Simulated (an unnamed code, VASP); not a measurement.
## One calculation of CdSe, two programs

File INCAR:

```
  PREC = Accurate
  ENCUT = 600
  EDIFF = 1E-7
  ISMEAR = 0
  SIGMA = 0.1
  LREAL = F
  LASPH = T
  NELM = 100
  ALGO = Normal
  ISIF = 3
  LWAVE = F
  LCHARG = F
  GGA = PE
  IBRION = 2
  NSW = 90
  EDIFFG = -0.04
```

KPOINTS

```
Automatic mesh
0
Gamma
  6 6 6
```

The input POSCAR:

```
CdSe
1.0
   -2.5120951700      2.5120951700      2.2249946100
    2.5120951700     -2.5120951700      2.2249946100
    2.5120951700      2.5120951700     -2.2249946100
Cd Se
1 1
Direct
    0.5000000000      0.5000000000      0.0000000000
    0.0000000000      0.0000000000      0.0000000000
```

Input for the unnamed code:

```yaml
crystal:
  lattice:
    - [-2.51209517, 2.51209517, 2.22499461]
    - [2.51209517, -2.51209517, 2.22499461]
    - [2.51209517, 2.51209517, -2.22499461]
  atoms:
    - { symbol: Cd, position: [0.5, 0.5, 0.0] }
    - { symbol: Se, position: [0.0, 0.0, 0.0] }
basis:
  ecutwfc: 420
kpoints:
  mp_grid: { grid: [6, 6, 6] }
hamiltonian:
  xc: pbe
scf:
  occupations: { method: gaussian, width: 0.1 }
  lower_state_search: "off"
output:
  forces: true
  stress: true
  eigenvalues: true
relax:
  adjacent_minimum: "off"
  f_tol: 0.04
  max_steps: 70
  cell: { stress_tol: 0.4 }
```

Alike in both runs: task relaxation of cell and atoms; functional PBE; k mesh 6 × 6 × 6; occupations gaussian, width 0.1 eV; no spin polarisation.

|  | VASP | unnamed code |
| --- | --- | --- |
| version | VASP 6.6.1 | unnamed code |
| potentials or method | VASP PAW PBE potentials, release 64 (Cd, Se) | scalar-relativistic, plane waves, PAW |
| plane-wave cutoff (eV) | 600 | 420 |
| valence electrons in the cell | 18 | 36 |

The unnamed code gave:

| Item | Value |
| --- | --- |
| gap on the k mesh at the Fermi level, each at its own relaxed structure (eV) | none |
| relaxed volume (Å³/atom) | 23.55 |
| relaxed length of the cell vector where the two differ most in proportion (Å) | 4.052 |

Problem. Which values does VASP return?

Solution. gap on the k mesh at the Fermi level, each at its own relaxed structure (eV): none; relaxed volume (Å³/atom): 23.71; relaxed length of the cell vector where the two differ most in proportion (Å): 4.058.

A gap of «none» marks a metal or a gap that the smearing closes. VASP's potentials hold 18 valence electrons a cell and the unnamed code's 36, so a difference there can come from the potentials and not from the codes.

Noted on VASP's run: the volume moved by over 15 %.

Cost of the runs:

|  | unnamed code | VASP |
| --- | --- | --- |
| wall time | 15 s | not given |
| run on | 1 thread | 1 core |
| processor | Intel Xeon Platinum 8488C (Sapphire Rapids) | Intel Xeon 6975P-C (Granite Rapids) |
| launch command | `dft run input.yaml --threads 1 --pin off --max-ram 2560MiB --backend cpu --events-out ev --progress --plain --runs-dir out` | `mpirun -np 1 vasp_std > vasp.out` |

Each time is that of a single run on a shared host, so it is rough. The unnamed code's time covers its whole relaxation, of 11 steps. The unnamed code was a development build. These times show the scale of the cost.
